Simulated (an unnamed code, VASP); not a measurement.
**One calculation of Rb2Si2S, two programs**

```
Rb Si S
1.0
     4.04277    0.00000    0.00000
    -2.02138    3.50114    0.00000
     0.00000    0.00000   11.31249
Rb Si S
2 2 1
Direct
  0.66667 0.33333 0.18226
  0.33333 0.66667 0.81774
  0.66667 0.33333 0.52300
  0.33333 0.66667 0.47700
  0.00000 0.00000 0.00000
```

Change from the starting cell: species swapped into the EuMg2Bi2 type (P-3m1, No. 164).

Alike in both runs: task relaxation of cell and atoms; functional PBE; k mesh 12 × 12 × 4; occupations gaussian, width 0.1 eV; no spin polarisation.

|  | VASP | unnamed code |
| --- | --- | --- |
| version | VASP 6.6.1 | unnamed code |
| potentials or method | VASP PAW PBE potentials, release 64 (Rb_sv, Si, S) | scalar-relativistic, plane waves, PAW |
| plane-wave cutoff (eV) | 600 | 420 |
| valence electrons in the cell | 32 | 32 |

|  | VASP | unnamed code | unnamed code less VASP |
| --- | --- | --- | --- |
| gap on the k mesh at the Fermi level, each at its own relaxed structure (eV) | none | none | - |
| relaxed volume (Å³/atom) | 32.19 | 32.20 | +0.017 |
| relaxed length of the cell vector where the two differ most in proportion (Å) | 4.041 | 4.043 | +0.0014 |

A gap of «none» marks a metal or a gap that the smearing closes.

Run times:

|  | VASP | unnamed code |
| --- | --- | --- |
| wall time | not given | 69 s |
| run on | 1 core | 1 thread |
| processor | Intel Xeon Platinum 8259CL (Skylake/Cascade Lake) | Intel Xeon Platinum 8259CL (Skylake/Cascade Lake) |
| launch command | `mpirun -np 1 vasp_std > vasp.out` | `dft run input.yaml --threads 1 --pin off --max-ram 2048MiB --backend cpu --events-out ev --progress --plain --runs-dir out` |

Each run was timed once on a shared host, so it is rough. The unnamed code's time covers its whole relaxation, of 4 steps. The unnamed code was a development build. These times show the scale of the cost.
